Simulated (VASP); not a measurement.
# LiTaO3 (R3c) in VASP: further runs

The runs below take LiTaO3 through single point, with LDA.

Everything below comes from runs of VASP 6.6.1. Logs are shortened: lines on timing, memory, paths and dates and some standing lists are left out, and cuts for length are marked.

## Step 1: The cell of the first run

It takes space group R3c (No. 161, trigonal). Conventional cell: a = 5.139 Å, b = 5.139 Å, c = 13.765 Å, α = 90.00°, β = 90.00°, γ = 120.00°. Li (site symmetry 3) has 6 O at 2.04 to 2.28 Å within 2.7 Å. Ta (site symmetry 3) has 6 O at 1.92 to 2.06 Å within 2.5 Å. O (site symmetry 1) has 2 Ta at 1.92 to 2.06 Å and 2 Li at 2.04 to 2.28 Å within 2.5 Å.

## Step 2: Single point, LDA (atoms moved along the polar distortion)

Input file INCAR:

```
SYSTEM = LiTaO3
PREC = Accurate
ENCUT = 750
EDIFF = 1E-6
ISMEAR = 0
SIGMA = 0.01
LREAL = .False.
LASPH = .True.
NELM = 120
ALGO = Normal
ISIF = 2
LWAVE = .False.
LCHARG = .True.
LELF = .True.
LVHAR = .True.
NBANDS = 43
GGA_COMPAT = .False.
```

Input file KPOINTS:

```
Automatic mesh
0
Gamma
  6 6 6
  0 0 0
```

Input file POSCAR:

```
LiTaO3
1.0
    2.5694762746      1.4834878171      4.5882932872
   -2.5694762746      1.4834878171      4.5882932872
    0.0000000000     -2.9669756393      4.5882932856
Li Ta O
2 2 6
Direct
    0.7172193776      0.7172193776      0.7172193776
    0.2172193776      0.2172193776      0.2172193776
    1.0003855733      1.0003855733      1.0003855733
    0.5003855733      0.5003855733      0.5003855733
    0.2742487107      0.6348915253      0.8821548130
    0.6348915253      0.8821548130      0.2742487107
    0.8821548130      0.2742487107      0.6348915253
    0.3821548130      0.1348915253      0.7742487107
    0.7742487107      0.3821548130      0.1348915253
    0.1348915253      0.7742487107      0.3821548130
```

Potentials or basis: VASP PAW LDA potentials, release 64 (Li_sv, Ta_pv, O).

Started as:

```console
$ cat potpaw_LDA.64/Li_sv/POTCAR potpaw_LDA.64/Ta_pv/POTCAR potpaw_LDA.64/O/POTCAR > POTCAR
$ mpirun -np 1 vasp_std > vasp.out
```

OUTCAR:

```text
SYSTEM = LiTaO3
   PREC = Accurate
   ENCUT = 750
   EDIFF = 1E-6
   ISMEAR = 0
   LREAL = .False.
   LASPH = .True.
   NELM = 120
   ISIF = 2

 ion  position               nearest neighbor table
   1  0.717  0.717  0.717-  10 2.04   9 2.04   8 2.04   5 2.28   7 2.28   6 2.28   4 2.98   3 3.05
                             3 3.05   3 3.05
   2  0.217  0.217  0.217-   5 2.04   7 2.04   6 2.04  10 2.28   9 2.28   8 2.28   3 2.98   4 3.05
                             4 3.05   4 3.05
   3  0.000  0.000  0.000-   6 1.92   7 1.92   5 1.92   8 2.06  10 2.06   9 2.06   2 2.98   1 3.05
                             1 3.05   1 3.05
   4  0.500  0.500  0.500-   8 1.92   9 1.92  10 1.92   6 2.06   5 2.06   7 2.06   1 2.98   2 3.05
                             2 3.05   2 3.05
   5  0.274  0.635  0.882-   3 1.92   2 2.04   4 2.06   1 2.28
   6  0.635  0.882  0.274-   3 1.92   2 2.04   4 2.06   1 2.28
   7  0.882  0.274  0.635-   3 1.92   2 2.04   4 2.06   1 2.28
   8  0.382  0.135  0.774-   4 1.92   1 2.04   3 2.06   2 2.28
   9  0.774  0.382  0.135-   4 1.92   1 2.04   3 2.06   2 2.28
  10  0.135  0.774  0.382-   4 1.92   1 2.04   3 2.06   2 2.28

  LATTYP: Found a trigonal (rhomboedric) cell.
 ALAT       =     5.4640076609
 COS(alpha) =     0.5577206930

  Lattice vectors:

 A1 = (   2.5694762746,   1.4834878171,   4.5882932872)
 A2 = (  -2.5694762746,   1.4834878171,   4.5882932872)
 A3 = (   0.0000000000,  -2.9669756393,   4.5882932856)

Analysis of symmetry for initial positions (statically):
=====================================================================
 Subroutine PRICEL returns:
 Original cell was already a primitive cell.

 Routine SETGRP: Setting up the symmetry group for a
 trigonal (rhombohedral) supercell.

 Subroutine GETGRP returns: Found  6 space group operations
 (whereof  3 operations were pure point group operations)
 out of a pool of 12 trial point group operations.

The static configuration has the point symmetry C_3 .
 The point group associated with its full space group is C_3v.

Analysis of symmetry for dynamics (positions and initial velocities):
=====================================================================
 Subroutine PRICEL returns:
 Original cell was already a primitive cell.

 Routine SETGRP: Setting up the symmetry group for a
 trigonal (rhombohedral) supercell.

 Subroutine GETGRP returns: Found  6 space group operations
 (whereof  3 operations were pure point group operations)
 out of a pool of 12 trial point group operations.

The dynamic configuration has the point symmetry C_3 .
 The point group associated with its full space group is C_3v.

 Subroutine INISYM returns: Found  6 space group operations
 (whereof  3 operations are pure point group operations),
 and found     1 'primitive' translations

----------------------------------------------------------------------------------------

                                     Primitive cell

  volume of cell :     104.9376

  direct lattice vectors                    reciprocal lattice vectors
     2.569476275  1.483487817  4.588293287     0.194592184  0.112347850  0.072648654
    -2.569476275  1.483487817  4.588293287    -0.194592184  0.112347850  0.072648654
     0.000000000 -2.966975639  4.588293286     0.000000000 -0.224695700  0.072648654

  length of vectors
     5.464007661  5.464007661  5.464007661     0.236148226  0.236148226  0.236148226

  position of ions in fractional coordinates (direct lattice)
     0.717219378  0.717219378  0.717219378
     0.217219378  0.217219378  0.217219378
     0.000385573  0.000385573  0.000385573
     0.500385573  0.500385573  0.500385573
     0.274248711  0.634891525  0.882154813
     0.634891525  0.882154813  0.274248711
     0.882154813  0.274248711  0.634891525
     0.382154813  0.134891525  0.774248711
     0.774248711  0.382154813  0.134891525
     0.134891525  0.774248711  0.382154813

  ion indices of the primitive-cell ions
   primitive index   ion index
                 1           1
                 2           2
                 3           3
                 4           4
                 5           5
                 6           6
                 7           7
                 8           8
                 9           9
                10          10

----------------------------------------------------------------------------------------

 KPOINTS: Automatic mesh

Automatic generation of k-mesh.
 Grid dimensions read from file:
 generate k-points for:    6    6    6

 Generating k-lattice:

  Cartesian coordinates                     Fractional coordinates (reciprocal lattice)
     0.032432031  0.018724642  0.012108109     0.166666667 -0.000000000  0.000000000
    -0.032432031  0.018724642  0.012108109    -0.000000000  0.166666667  0.000000000
     0.000000000 -0.037449283  0.012108109    -0.000000000 -0.000000000  0.166666667

  Length of vectors
     0.039358038  0.039358038  0.039358038

[... 39 lines left out ...]
   LREAL  =      F    real-space projection
   EDIFFG = 0.1E-04   stopping-criterion for IOM
   NSW    =      0    number of steps for IOM
   IBRION =     -1    ionic relax: 0-MD 1-quasi-New 2-CG
   NFREE  =      0    steps in history (QN), initial steepest desc. (CG)
   ISIF   =      2    stress and relaxation
   ISYM   =      2    0-nonsym 1-usesym 2-fastsym
   POTIM  = 0.5000    time-step for ionic-motion
   TEBEG  =    0.0;   TEEND  =   0.0 temperature during run
   PSTRESS=    0.0 pullay stress
   NELECT =      64.0000    total number of electrons
   NUPDOWN=      -1.0000    fix difference up-down
   EMIN   =  10.00;   EMAX   =-10.00  energy-range for DOS
   EFERMI =   0.00;   METHOD = LEGACY
   ISMEAR =     0;   SIGMA  =   0.01  broadening in eV -4-tet -1-fermi 0-gaus
   EFERMI_NEDOS =   21; number of points for ismear=-14 and -15
   IALGO  =     38    algorithm
   IMIX   =      4    mixing-type and parameters
     AMIX     =   0.40;   BMIX     =  1.00
     AMIX_MAG =   1.60;   BMIX_MAG =  1.00
  volume/ion in A,a.u.               =      10.49        70.82
  Fermi-wavevector in a.u.,A,eV,Ry     =   1.388325  2.623554 26.224500  1.927446
  Thomas-Fermi vector in A             =   2.512462
   LORBIT       =      0    0 simple, 1 ext, 2 COOP (PROOUT), +10 PAW based schemes
   GGA     = CA    functional components
   LHFCALC =     F    Hartree Fock is set to
   AEXX    =    0.0000 exact exchange contribution
   IVDW    =     0    specifies the selected vdW correction
   LEPSILON=     F    determine dielectric tensor
   LRPA    =     F    only Hartree local field effects (RPA)
 non-spin polarized calculation
 Gauss-broadening in eV      SIGMA  =   0.01
  energy-cutoff  :      750.00
  volume of cell :      104.94
 maximum number of plane-waves:      4923
 NGX is ok and might be reduce to    50
   NGX = 25   NGY = 25   NGZ = 25

 number of electron      63.9999997 magnetization

 Free energy of the ion-electron system (eV)
  ---------------------------------------------------
  ext. energy  EPLUGINS =         0.00000000
  ---------------------------------------------------
  free energy    TOTEN  =       -91.92866074 eV

  energy without entropy =      -91.92866074  energy(sigma->0) =      -91.92866074

 E-fermi :   1.6627     XC(G=0): -11.4195

 val. band max:        1.5783369294   @ k =   0.1667   0.1667   0.1667
 cond. band min:       5.2612060812   @ k =   0.0000   0.0000   0.0000
 fundamental gap:      3.6828691517
 Fermi energy:         1.6626765397

 k-point     1 :       0.0000    0.0000    0.0000
  band No.  band energies     occupation
      1     -39.8992      2.00000
      2     -39.8957      2.00000
      3     -31.8795      2.00000
      4     -31.8795      2.00000
      5     -31.8496      2.00000
      6     -31.7618      2.00000
[... 35 lines left out ...]
     42      11.7546      0.00000
     43      13.1021      0.00000

 k-point     2 :       0.1667    0.0000   -0.0000
  band No.  band energies     occupation
      1     -39.8990      2.00000
      2     -39.8960      2.00000
      3     -31.8727      2.00000
      4     -31.8719      2.00000
      5     -31.8401      2.00000
      6     -31.7705      2.00000
[... 1004 lines left out ...]
 k-point    24 :      -0.3333    0.5000    0.1667
  band No.  band energies     occupation
      1     -39.8979      2.00000
      2     -39.8973      2.00000
      3     -31.8851      2.00000
      4     -31.8828      2.00000
      5     -31.8427      2.00000
      6     -31.7795      2.00000
[... 35 lines left out ...]
     42      11.6280      0.00000
     43      12.1881      0.00000

 [... further k-points ...]
[... 5 lines left out ...]
  --------------------------------------------------------------------------------------
  -------------------------------------------------------------------------------------
  Total       -2.8564966     -2.8564966     -2.6469138      0.0000000     -0.0000000      0.0000000
  in kB      -43.6127299    -43.6127299    -40.4128391      0.0000000     -0.0000000      0.0000000
  external PRESSURE =     -42.5460996 kB  Pullay stress =       0.0000000 kB

 VOLUME and BASIS-vectors are now :
 -----------------------------------------------------------------------------
  energy-cutoff  :      750.00
  volume of cell :      104.94
      direct lattice vectors                 reciprocal lattice vectors
     2.569476275  1.483487817  4.588293287     0.194592184  0.112347850  0.072648654
    -2.569476275  1.483487817  4.588293287    -0.194592184  0.112347850  0.072648654
     0.000000000 -2.966975639  4.588293286     0.000000000 -0.224695700  0.072648654

 POSITION                                       TOTAL-FORCE (eV/Angst)
 -----------------------------------------------------------------------------------
      0.00000     -0.00000      9.87244        -0.000000      0.000000     -0.000820
      0.00000     -0.00000      2.99000        -0.000000      0.000000     -0.000820
      0.00000     -0.00000      0.00531        -0.000000     -0.000000      0.076022
      0.00000     -0.00000      6.88775        -0.000000     -0.000000      0.076022
     -0.92666     -1.26863      8.21899        -0.001435      0.034491     -0.025067
     -0.63534      1.43683      8.21899         0.030588     -0.016002     -0.025067
      1.56200     -0.16820      8.21899        -0.029152     -0.018488     -0.025067
      0.63534     -1.53015      5.92484        -0.030588     -0.016002     -0.025067
      1.00748      1.31529      5.92484         0.029152     -0.018488     -0.025067
     -1.64281      0.21485      5.92484         0.001435      0.034491     -0.025067
 -----------------------------------------------------------------------------------
    total drift:                                0.000000     -0.000000      0.000877

  FREE ENERGIE OF THE ION-ELECTRON SYSTEM (eV)
  ---------------------------------------------------
  free  energy   TOTEN  =       -91.9286607361 eV

  energy  without entropy=      -91.9286607361  energy(sigma->0) =      -91.92866074
```

Run time: 11 min. Hardware: 1 thread of AMD EPYC 9755, shared host; peak memory 0.35 GiB.

What came out:

```yaml
Free_energy: -91.9287 eV
Pressure: -4.3 GPa
Largest_force: 0.076 eV/Å
Band_gap_on_the_k_mesh: 3.68 eV (least direct gap 3.71 eV)
```

Forces in eV/Å, atoms in the order of the input:
```
Li   0.000  0.000 -0.001
Li   0.000  0.000 -0.001
Ta   0.000  0.000  0.076
Ta   0.000  0.000  0.076
O   -0.001  0.034 -0.025
O    0.031 -0.016 -0.025
O   -0.029 -0.018 -0.025
O   -0.031 -0.016 -0.025
O    0.029 -0.018 -0.025
O    0.001  0.034 -0.025
```

Stress tensor (GPa, compression positive):
```
-4.36  0.00  0.00
 0.00 -4.36  0.00
 0.00  0.00 -4.04
```

Caveat: the cell differs from its parent crystal (atoms moved along the polar distortion); the cell stands under tension; spin-orbit coupling is left out, which moves the levels of the heavy elements.

## Step 3: Single point, LDA (atoms moved along the polar distortion)

Input file INCAR:

```
ALGO     = Normal         # electronic algorithm
EDIFF    = 1E-6           # SCF threshold, eV
ENCUT    = 750            # plane-wave cutoff, eV
GGA_COMPAT= False        
ISIF     = 2              # what is computed and relaxed
ISMEAR   = 0              # smearing method
LASPH    = True           # aspherical terms in the spheres
LCHARG   = True           # write CHGCAR
LELF     = True           # ELF
LREAL    = False          # projectors in reciprocal space
LVHAR    = True         
LWAVE    = False          # write WAVECAR
NBANDS   = 43             # bands
NELM     = 120            # most SCF steps
PREC     = Accurate       # precision mode
SIGMA    = 0.01           # smearing width, eV
```

Input file KPOINTS:

```
k-points
0
Gamma
  6 6 6
```

Input file POSCAR:

```
LiTaO3
1.0
    2.5694762746      1.4834878171      4.5882932872
   -2.5694762746      1.4834878171      4.5882932872
    0.0000000000     -2.9669756393      4.5882932856
Li Ta O
2 2 6
Direct
    0.7224034710      0.7224034710      0.7224034710
    0.2224034710      0.2224034710      0.2224034710
    1.0005947373      1.0005947373      1.0005947373
    0.5005947373      0.5005947373      0.5005947373
    0.2708784041      0.6340925465      0.8809308411
    0.6340925465      0.8809308411      0.2708784041
    0.8809308411      0.2708784041      0.6340925465
    0.3809308411      0.1340925465      0.7708784041
    0.7708784041      0.3809308411      0.1340925465
    0.1340925465      0.7708784041      0.3809308411
```

Potentials or basis: VASP PAW LDA potentials, release 64 (Li_sv, Ta_pv, O).

Started as:

```console
$ cat potpaw_LDA.64/Li_sv/POTCAR potpaw_LDA.64/Ta_pv/POTCAR potpaw_LDA.64/O/POTCAR > POTCAR
$ mpirun -np 1 vasp_std > vasp.out
```

Wall time 10 min (1 thread of AMD EPYC 9755, shared host); peak memory 0.36 GiB.

Results (log left out):

```
Free energy            : -91.9220 eV
Pressure               : -4.1 GPa
Largest force          : 0.083 eV/Å
Band gap on the k mesh : 3.57 eV (least direct gap 3.61 eV)
```

Forces on the atoms (eV/Å):
```
Li   0.000  0.000 -0.083
Li   0.000  0.000 -0.083
Ta   0.000  0.000  0.008
Ta   0.000  0.000  0.008
O   -0.004  0.020  0.025
O    0.019 -0.006  0.025
O   -0.015 -0.013  0.025
O   -0.019 -0.006  0.025
O    0.015 -0.013  0.025
O    0.004  0.020  0.025
```

Stress tensor (GPa, compression positive):
```
-4.00  0.00  0.00
 0.00 -4.00  0.00
 0.00  0.00 -4.23
```

Levels at points of the mesh, in eV from the valence-band top:
```csv
k point,band 28,band 29,band 30,band 31,band 32,band 33,band 34,band 35,band 36,band 37
"(0.00, 0.00, 0.00)",-0.41,-0.41,-0.26,-0.03,-0.03,3.57,3.57,3.89,5.78,5.78
"(0.50, 0.00, 0.00)",-0.39,-0.36,-0.36,-0.24,-0.24,4.61,4.61,5.19,5.19,5.39
"(0.50, 0.50, 0.00)",-1.04,-0.92,-0.50,-0.41,-0.28,3.61,4.38,4.96,5.14,5.91
"(0.50, 0.50, 0.50)",-0.71,-0.28,-0.28,-0.28,-0.28,5.10,5.10,5.40,5.40,5.40
```

Caveat: the cell differs from its parent crystal (atoms moved along the polar distortion); the cell stands under tension; spin-orbit coupling is left out, which moves the levels of the heavy elements. A k mesh can miss the band edges.

## Step 4: Single point, LDA (atoms moved along the polar distortion)

Input file INCAR:

```
SYSTEM = LiTaO3
ALGO     = Normal         ! electronic algorithm
EDIFF    = 1E-6           ! SCF threshold, eV
ENCUT    = 750            ! plane-wave cutoff, eV
GGA      = CA             ! functional
GGA_COMPAT= .False.      
ISIF     = 2              ! what is computed and relaxed
ISMEAR   = 0              ! smearing method
LASPH    = .True.         ! aspherical terms in the spheres
LCHARG   = .True.         ! write CHGCAR
LELF     = .True.         ! ELF
LREAL    = .False.        ! projectors in reciprocal space
LVHAR    = .True.       
LWAVE    = .False.        ! write WAVECAR
NBANDS   = 43             ! bands
NELM     = 120            ! most SCF steps
PREC     = Accurate       ! precision mode
SIGMA    = 0.01           ! smearing width, eV
```

Input file KPOINTS:

```
k-points
0
Gamma
  6 6 6
  0 0 0
```

Input file POSCAR:

```
LiTaO3
1.0
    2.5694762746      1.4834878171      4.5882932872
   -2.5694762746      1.4834878171      4.5882932872
    0.0000000000     -2.9669756393      4.5882932856
Li Ta O
2 2 6
Direct
    0.7275875643      0.7275875643      0.7275875643
    0.2275875643      0.2275875643      0.2275875643
    1.0008039013      1.0008039013      1.0008039013
    0.5008039013      0.5008039013      0.5008039013
    0.2675080975      0.6332935677      0.8797068691
    0.6332935677      0.8797068691      0.2675080975
    0.8797068691      0.2675080975      0.6332935677
    0.3797068691      0.1332935677      0.7675080975
    0.7675080975      0.3797068691      0.1332935677
    0.1332935677      0.7675080975      0.3797068691
```

Started as:

```console
$ cat potpaw_LDA.64/Li_sv/POTCAR potpaw_LDA.64/Ta_pv/POTCAR potpaw_LDA.64/O/POTCAR > POTCAR
$ mpirun -np 1 vasp_std > vasp.out
```

Wall time 9.4 min (1 thread of AMD EPYC 9755, shared host); peak memory 0.36 GiB.

Results (log left out):

| Item | Value |
| --- | --- |
| Free energy | -91.9001 eV |
| Pressure | -3.8 GPa |
| Largest force | 0.129 eV/Å |
| Band gap on the k mesh | 3.47 eV (least direct gap 3.52 eV) |

Forces in eV/Å, atoms in the order of the input:
```
Li   0.000  0.000 -0.129
Li   0.000  0.000 -0.129
Ta   0.000  0.000 -0.039
Ta   0.000  0.000 -0.039
O   -0.007  0.010  0.056
O    0.012  0.002  0.056
O   -0.005 -0.011  0.056
O   -0.012  0.002  0.056
O    0.005 -0.011  0.056
O    0.007  0.010  0.056
```

Stress tensor (GPa, compression positive):
```
-3.59  0.00  0.00
 0.00 -3.59  0.00
 0.00  0.00 -4.30
```

Levels at points of the mesh, in eV from the valence-band top:
| k point | band 30 | band 31 | band 32 | band 33 | band 34 | band 35 |
| --- | --- | --- | --- | --- | --- | --- |
| (0.00, 0.00, 0.00) | -0.19 | -0.05 | -0.05 | 3.47 | 3.47 | 3.75 |
| (0.50, 0.00, 0.00) | -0.35 | -0.24 | -0.24 | 4.66 | 4.66 | 5.14 |
| (0.50, 0.50, 0.00) | -0.45 | -0.41 | -0.30 | 3.49 | 4.34 | 4.88 |
| (0.50, 0.50, 0.50) | -0.28 | -0.28 | -0.28 | 5.07 | 5.07 | 5.37 |

Caveat: the cell differs from its parent crystal (atoms moved along the polar distortion); the cell stands under tension; spin-orbit coupling is left out, which moves the levels of the heavy elements.

## Step 5: Summary

```csv
cell,gap on the mesh (eV),pressure (GPa),largest force (eV/Å)
"as given, atomic positions A",3.68,-4.3,0.08
"as given, atomic positions B",3.57,-4.1,0.08
"as given, atomic positions C",3.47,-3.8,0.13
```

Alike in all rows: task single point; level LDA; potentials or basis VASP PAW LDA potentials, release 64 (Li_sv, Ta_pv, O); no spin polarisation; k mesh 6 × 6 × 6; cutoff (eV) 750; smearing gaussian 0.01 eV.

Caveats: the cell stands under tension; spin-orbit coupling is left out, which moves the levels of the heavy elements.

Absolute energies hang on the potentials; compare differences alone.
